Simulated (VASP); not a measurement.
# ZnO (P1) in VASP: notebook

ZnO is run at these levels: r2SCAN; tasks: single point.

Program: VASP 6.6.1. These are calculated values, not measurements. Logs are shortened: lines on timing, memory, paths and dates and some standing lists are left out, and cuts for length are marked.

## Step 1: The cell of the first run

The typed cell holds 4 atoms: a = 3.244 Å, b = 3.244 Å, c = 5.197 Å, α = 90.00°, β = 90.00°, γ = 120.00°.

## Step 2: Single point, r2SCAN

The input, POSCAR:

```
ZnO
1.0
    3.2438854323      0.0000000000      0.0000000000
   -1.6219377245      2.8092821949      0.0000000000
    0.0000000000      0.0000000000      5.1970193161
Zn O
2 2
Direct
    0.3324200000      0.6803000000      0.4958100000
    0.6714600000      0.3401200000      0.0058500000
    0.6568700000      0.3352300000      0.3892800000
    0.3302000000      0.6481400000      0.8765900000
```

The input, INCAR.step1:

```
SYSTEM = ZnO
PREC = Accurate
ENCUT = 520
ISMEAR = 0
SIGMA = 0.01
LREAL = .FALSE.
LASPH = .TRUE.
NELM = 100
NBANDS = 26
GGA = PE
ALGO = Normal
EDIFF = 1E-4
LWAVE = .TRUE.
LCHARG = .FALSE.
```

The input, INCAR.step2:

```
SYSTEM = ZnO
PREC = Accurate
ENCUT = 520
EDIFF = 1E-6
ISMEAR = 0
SIGMA = 0.01
LREAL = .FALSE.
LASPH = .TRUE.
NELM = 100
ALGO = Normal
ISIF = 2
LWAVE = .FALSE.
LCHARG = .FALSE.
METAGGA = R2SCAN
LMIXTAU = .TRUE.
NBANDS = 26
ISTART = 1
```

The input, KPOINTS:

```
Automatic mesh
0
G
  6 6 4
  0 0 0
```

Potentials or basis: VASP PAW PBE potentials, release 64 (Zn, O).

Launch:

```sh
cat potpaw_PBE.64/Zn/POTCAR potpaw_PBE.64/O/POTCAR > POTCAR
cp INCAR.step1 INCAR
mpirun -np 1 vasp_std > vasp.out
cp INCAR.step2 INCAR
mpirun -np 1 vasp_std > vasp.out
```

OUTCAR:

```text
SYSTEM = ZnO
   PREC = Accurate
   ENCUT = 520
   EDIFF = 1E-6
   ISMEAR = 0
   LREAL = .FALSE.
   LASPH = .TRUE.
   NELM = 100
   ISIF = 2
   METAGGA = R2SCAN
   ISTART = 1

 ion  position               nearest neighbor table
   1  0.332  0.680  0.496-   3 1.92   3 1.96   3 1.98   4 1.98
   2  0.671  0.340  0.006-   4 1.94   4 1.97   3 1.99   4 2.06
   3  0.657  0.335  0.389-   1 1.92   1 1.96   1 1.98   2 1.99
   4  0.330  0.648  0.877-   2 1.94   2 1.97   1 1.98   2 2.06

  LATTYP: Found a hexagonal cell.
 ALAT       =     3.2438854323
 C/A-ratio  =     1.6020970606

  Lattice vectors:

 A1 = (   3.2438854323,   0.0000000000,   0.0000000000)
 A2 = (  -1.6219377245,   2.8092821949,   0.0000000000)
 A3 = (   0.0000000000,   0.0000000000,   5.1970193161)

Analysis of symmetry for initial positions (statically):
=====================================================================
 Subroutine PRICEL returns:
 Original cell was already a primitive cell.

 Routine SETGRP: Setting up the symmetry group for a
 hexagonal supercell.

 Subroutine GETGRP returns: Found  1 space group operations
 (whereof  1 operations were pure point group operations)
 out of a pool of 24 trial point group operations.

The static configuration has the point symmetry C_1 .

Analysis of symmetry for dynamics (positions and initial velocities):
=====================================================================
 Subroutine PRICEL returns:
 Original cell was already a primitive cell.

 Routine SETGRP: Setting up the symmetry group for a
 hexagonal supercell.

 Subroutine GETGRP returns: Found  1 space group operations
 (whereof  1 operations were pure point group operations)
 out of a pool of 24 trial point group operations.

The dynamic configuration has the point symmetry C_1 .

 Subroutine INISYM returns: Found  1 space group operations
 (whereof  1 operations are pure point group operations),
 and found     1 'primitive' translations

----------------------------------------------------------------------------------------

                                     Primitive cell

  volume of cell :      47.3604

  direct lattice vectors                    reciprocal lattice vectors
     3.243885432  0.000000000  0.000000000     0.308272293  0.177980860  0.000000000
    -1.621937724  2.809282195  0.000000000     0.000000000  0.355962816  0.000000000
     0.000000000  0.000000000  5.197019316     0.000000000  0.000000000  0.192417988

  length of vectors
     3.243885432  3.243878609  5.197019316     0.355962067  0.355962816  0.192417988

  position of ions in fractional coordinates (direct lattice)
     0.332420000  0.680300000  0.495810000
     0.671460000  0.340120000  0.005850000
     0.656870000  0.335230000  0.389280000
     0.330200000  0.648140000  0.876590000

  ion indices of the primitive-cell ions
   primitive index   ion index
                 1           1
                 2           2
                 3           3
                 4           4

----------------------------------------------------------------------------------------

 KPOINTS: Automatic mesh

Automatic generation of k-mesh.
 Grid dimensions read from file:
 generate k-points for:    6    6    4

 Generating k-lattice:

  Cartesian coordinates                     Fractional coordinates (reciprocal lattice)
     0.051378715  0.029663477  0.000000000     0.166666667  0.000000000  0.000000000
     0.000000000  0.059327136  0.000000000     0.000000000  0.166666667  0.000000000
     0.000000000  0.000000000  0.048104497     0.000000000  0.000000000  0.250000000

  Length of vectors
     0.059327011  0.059327136  0.048104497

  Shift w.r.t. Gamma in fractional coordinates (k-lattice)
     0.000000000  0.000000000  0.000000000

 Subroutine IBZKPT returns following result:
 ===========================================

 Found     76 irreducible k-points:

 Following reciprocal coordinates:
            Coordinates               Weight
  0.000000  0.000000  0.000000      1.000000
  0.166667 -0.000000  0.000000      2.000000
  0.000000  0.166667  0.000000      2.000000
 -0.166667  0.166667  0.000000      2.000000
  0.333333 -0.000000  0.000000      2.000000
  0.000000  0.333333  0.000000      2.000000
[... 16 lines left out ...]
  0.000000  0.166667  0.250000      2.000000
 -0.166667  0.166667  0.250000      2.000000
 [... further k-points ...]
   k-points           NKPTS =     76   k-points in BZ     NKDIM =     76   number of bands    NBANDS=     26
   number of dos      NEDOS =    301   number of ions     NIONS =      4
   total plane-waves  NPLWV =  23040
   dimension x,y,z NGX =    24 NGY =   24 NGZ =   40
   dimension x,y,z NGXF=    48 NGYF=   48 NGZF=   80
   ions per type =               2   2
   NGX,Y,Z   is equivalent  to a cutoff of  12.30, 12.30, 12.80 a.u.
   NGXF,Y,Z  is equivalent  to a cutoff of  24.60, 24.60, 25.59 a.u.
 SYSTEM =  ZnO
   PREC   = accura    normal or accurate (medium, high low for compatibility)
   ISTART =      1    job   : 0-new  1-cont  2-samecut
   ICHARG =      0    charge: 1-file 2-atom 10-const
   ISPIN  =      1    spin polarized calculation?
   LNONCOLLINEAR =      F non collinear calculations
   LSORBIT =      F    spin-orbit coupling
   LASPH  =      T    aspherical Exc in radial PAW
   ENCUT  =  520.0 eV  38.22 Ry    6.18 a.u.   6.03  6.03  9.66*2*pi/ulx,y,z
   NELM   =    100;   NELMIN=  2; NELMDL=  0     # of ELM steps
   EDIFF  = 0.1E-05   stopping-criterion for ELM
   LREAL  =      F    real-space projection
   EDIFFG = 0.1E-04   stopping-criterion for IOM
   NSW    =      0    number of steps for IOM
   IBRION =     -1    ionic relax: 0-MD 1-quasi-New 2-CG
   NFREE  =      0    steps in history (QN), initial steepest desc. (CG)
   ISIF   =      2    stress and relaxation
   ISYM   =      2    0-nonsym 1-usesym 2-fastsym
   POTIM  = 0.5000    time-step for ionic-motion
   TEBEG  =    0.0;   TEEND  =   0.0 temperature during run
   PSTRESS=    0.0 pullay stress
   NELECT =      36.0000    total number of electrons
   NUPDOWN=      -1.0000    fix difference up-down
   EMIN   =  10.00;   EMAX   =-10.00  energy-range for DOS
   EFERMI =   0.00;   METHOD = LEGACY
   ISMEAR =     0;   SIGMA  =   0.01  broadening in eV -4-tet -1-fermi 0-gaus
   EFERMI_NEDOS =   21; number of points for ismear=-14 and -15
   IALGO  =     38    algorithm
   IMIX   =      4    mixing-type and parameters
     AMIX     =   0.40;   BMIX     =  1.00
     AMIX_MAG =   1.60;   BMIX_MAG =  1.00
  volume/ion in A,a.u.               =      11.84        79.90
  Fermi-wavevector in a.u.,A,eV,Ry     =   1.494069  2.823381 30.371490  2.232242
  Thomas-Fermi vector in A             =   2.606389
   LORBIT       =      0    0 simple, 1 ext, 2 COOP (PROOUT), +10 PAW based schemes
   METAGGA = R2SCAN    functional components
   LHFCALC =     F    Hartree Fock is set to
   AEXX    =    0.0000 exact exchange contribution
   IVDW    =     0    specifies the selected vdW correction
   LEPSILON=     F    determine dielectric tensor
   LRPA    =     F    only Hartree local field effects (RPA)
 non-spin polarized calculation
 Gauss-broadening in eV      SIGMA  =   0.01
  energy-cutoff  :      520.00
  volume of cell :       47.36
 maximum number of plane-waves:      1302
   NGX = 13   NGY = 13   NGZ = 19

 number of electron      36.0000018 magnetization

 Free energy of the ion-electron system (eV)
  ---------------------------------------------------
  ext. energy  EPLUGINS =         0.00000000
  ---------------------------------------------------
  free energy    TOTEN  =       -36.26567368 eV

  energy without entropy =      -36.26567368  energy(sigma->0) =      -36.26567368

 E-fermi :   0.9528     XC(G=0): -11.6914

 val. band max:        0.8990819872   @ k =   0.0000   0.0000   0.0000
 cond. band min:       2.1243480434   @ k =   0.0000   0.0000   0.0000
 fundamental gap:      1.2252660562
 Fermi energy:         0.9528217946

 k-point     1 :       0.0000    0.0000    0.0000
  band No.  band energies     occupation
      1     -18.2643      2.00000
      2     -17.4927      2.00000
      3      -5.0531      2.00000
      4      -5.0017      2.00000
      5      -4.8922      2.00000
      6      -4.8374      2.00000
[... 18 lines left out ...]
     25      15.8954      0.00000
     26      16.2546      0.00000

 k-point     2 :       0.1667   -0.0000    0.0000
  band No.  band energies     occupation
      1     -18.1279      2.00000
      2     -17.4292      2.00000
      3      -5.1464      2.00000
      4      -4.9418      2.00000
      5      -4.8360      2.00000
      6      -4.7362      2.00000
[... 18 lines left out ...]
     25      15.7934      0.00000
     26      16.2338      0.00000

 k-point     3 :       0.0000    0.1667    0.0000
  band No.  band energies     occupation
      1     -18.1279      2.00000
      2     -17.4295      2.00000
      3      -5.1572      2.00000
      4      -4.9032      2.00000
      5      -4.8555      2.00000
      6      -4.7513      2.00000
[... 18 lines left out ...]
     25      15.7634      0.00000
     26      16.2565      0.00000

 k-point     4 :      -0.1667    0.1667    0.0000
  band No.  band energies     occupation
      1     -18.1260      2.00000
      2     -17.4306      2.00000
      3      -5.1508      2.00000
      4      -4.9299      2.00000
      5      -4.8053      2.00000
      6      -4.7753      2.00000
[... 18 lines left out ...]
     25      15.8815      0.00000
     26      16.0655      0.00000

 k-point     5 :       0.3333   -0.0000    0.0000
  band No.  band energies     occupation
      1     -17.8291      2.00000
      2     -17.3136      2.00000
      3      -5.2803      2.00000
      4      -4.8731      2.00000
      5      -4.7620      2.00000
      6      -4.5096      2.00000
[... 18 lines left out ...]
     25      15.0792      0.00000
     26      16.0816      0.00000

 k-point     6 :       0.0000    0.3333    0.0000
  band No.  band energies     occupation
      1     -17.8294      2.00000
      2     -17.3142      2.00000
      3      -5.2781      2.00000
      4      -4.8967      2.00000
      5      -4.7492      2.00000
      6      -4.5269      2.00000
[... 427 lines left out ...]
 k-point    21 :       0.0000    0.0000    0.2500
  band No.  band energies     occupation
      1     -18.1789      2.00000
      2     -17.5870      2.00000
      3      -5.0672      2.00000
      4      -5.0284      2.00000
      5      -5.0015      2.00000
      6      -4.9679      2.00000
[... 18 lines left out ...]
     25      15.3487      0.00000
     26      15.7206      0.00000

 k-point    22 :       0.1667   -0.0000    0.2500
  band No.  band energies     occupation
      1     -18.0534      2.00000
      2     -17.5081      2.00000
      3      -5.1914      2.00000
      4      -5.0537      2.00000
      5      -4.9219      2.00000
      6      -4.8145      2.00000
[... 18 lines left out ...]
     25      15.0227      0.00000
     26      15.6623      0.00000

 k-point    23 :       0.0000    0.1667    0.2500
  band No.  band energies     occupation
      1     -18.0532      2.00000
      2     -17.5087      2.00000
      3      -5.1877      2.00000
      4      -5.0465      2.00000
      5      -4.8904      2.00000
      6      -4.8694      2.00000
[... 18 lines left out ...]
     25      14.7798      0.00000
     26      15.9684      0.00000

 k-point    24 :      -0.1667    0.1667    0.2500
  band No.  band energies     occupation
      1     -18.0518      2.00000
      2     -17.5090      2.00000
      3      -5.2002      2.00000
      4      -5.0315      2.00000
      5      -4.9036      2.00000
      6      -4.8263      2.00000
[... 18 lines left out ...]
     25      14.9832      0.00000
     26      15.5405      0.00000

 [... further k-points ...]

------------------------ aborting loop because EDIFF is reached ----------------------------------------

  FORCE on cell =-STRESS in cart. coord.  units (eV):
  Direction    XX          YY          ZZ          XY          YZ          ZX
  --------------------------------------------------------------------------------------
  -------------------------------------------------------------------------------------
  Total        0.4872625      0.1269863      0.1263467     -0.2513765     -0.4337856      0.0621892
  in kB       16.4838405      4.2958805      4.2742445     -8.5039379    -14.6747425      2.1038292
  external PRESSURE =       8.3513218 kB  Pullay stress =       0.0000000 kB

 VOLUME and BASIS-vectors are now :
 -----------------------------------------------------------------------------
  energy-cutoff  :      520.00
  volume of cell :       47.36
      direct lattice vectors                 reciprocal lattice vectors
     3.243885432  0.000000000  0.000000000     0.308272293  0.177980860  0.000000000
    -1.621937724  2.809282195  0.000000000     0.000000000  0.355962816  0.000000000
     0.000000000  0.000000000  5.197019316     0.000000000  0.000000000  0.192417988

 POSITION                                       TOTAL-FORCE (eV/Angst)
 -----------------------------------------------------------------------------------
     -0.02507      1.91115      2.57673        -0.068849     -0.334172      0.396240
      1.62649      0.95549      0.03040         0.124677     -0.398985     -0.249292
      1.58709      0.94176      2.02310         0.137184      0.267599     -0.525535
      0.01989      1.82081      4.55566        -0.193013      0.465558      0.378587
 -----------------------------------------------------------------------------------
    total drift:                               -0.027534     -0.020178      0.072901

  FREE ENERGIE OF THE ION-ELECTRON SYSTEM (eV)
  ---------------------------------------------------
  free  energy   TOTEN  =       -36.2656736836 eV

  energy  without entropy=      -36.2656736836  energy(sigma->0) =      -36.26567368
```

Run time: 4.6 min. Hardware: 1 thread of AMD EPYC 7R13 (Zen 3), shared host; peak memory 0.19 GiB.

What came out:

```yaml
Free_energy: -36.2657 eV
Pressure: 0.8 GPa
Largest_force: 0.630 eV/Å
Band_gap_on_the_k_mesh: 1.23 eV
```

Forces on the atoms (eV/Å):
```
Zn  -0.069 -0.334  0.396
Zn   0.125 -0.399 -0.249
O    0.137  0.268 -0.526
O   -0.193  0.466  0.379
```

Caveat: the PAW data sets were made with another functional, which shifts forces and pressure a little. r2SCAN opens gaps a little over a GGA but as a rule still falls short of measured ones.

(Continued in part 2 of 2.)
